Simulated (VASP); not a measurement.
Runs of VASP 6.6.1 on EuO. The structure is that of space group Fm-3m (No. 225), or close to it. The cells are those of the table. 

```csv
level,spin,cell,k mesh,cutoff (eV),gap on the mesh (eV),pressure (GPa),moment (μB)
r2SCAN,"collinear, ferromagnetic start","a = 3.545 Å, angles 60.0°, 2 atoms",12 × 12 × 12,800,none,(a),6.96
PBE,"collinear, ferromagnetic start","a = 3.637 Å, angles 60.0°, 2 atoms",6 × 6 × 6,600,none,-4.6,6.97
r2SCAN,off,"a = 3.569 Å, angles 60.0°, 2 atoms",12 × 12 × 12,800,none,(b),-
r2SCAN,"collinear, ferromagnetic start","a = 3.521 Å, angles 60.0°, 2 atoms",12 × 12 × 12,800,none,4.4,6.96
```

Alike in all rows: task single point; potentials or basis VASP PAW PBE potentials, release 64 (Eu, O); smearing gaussian 0.05 eV.

**Question.** Estimate the missing entries.

**Answer.** (a) 1.9; (b) -10.6.

Caveats: spin-orbit coupling is left out, which moves the levels of the heavy elements; semilocal functionals describe open f shells poorly, which spoils levels, moments and volumes; the PAW data sets were made with another functional, which shifts forces and pressure a little (at least some runs); a cell with one magnetic atom can't hold antiferromagnetic order, which such compounds often take (at least some runs); the cell stands under tension (at least some runs); an odd number of electrons without spin polarisation forces a metal (at least some runs); a magnetic or distorted state may lie lower (at least some runs).

A k mesh can miss the band edges, and the runs leave out spin-orbit coupling on Eu.

A gap of «none» marks levels without a gap at the run's occupations.

Wall time of the runs with 2 atoms in the input: PBE single point, 27 s; r2SCAN single point (3 runs), 3.8 to 5.8 min each. They ran on one MPI rank of Intel Xeon 6975P-C (Granite Rapids). Launch command: `mpirun -np 1 vasp_std > vasp.out`. Each time covers all that its run computed. The hosts were shared with other jobs.
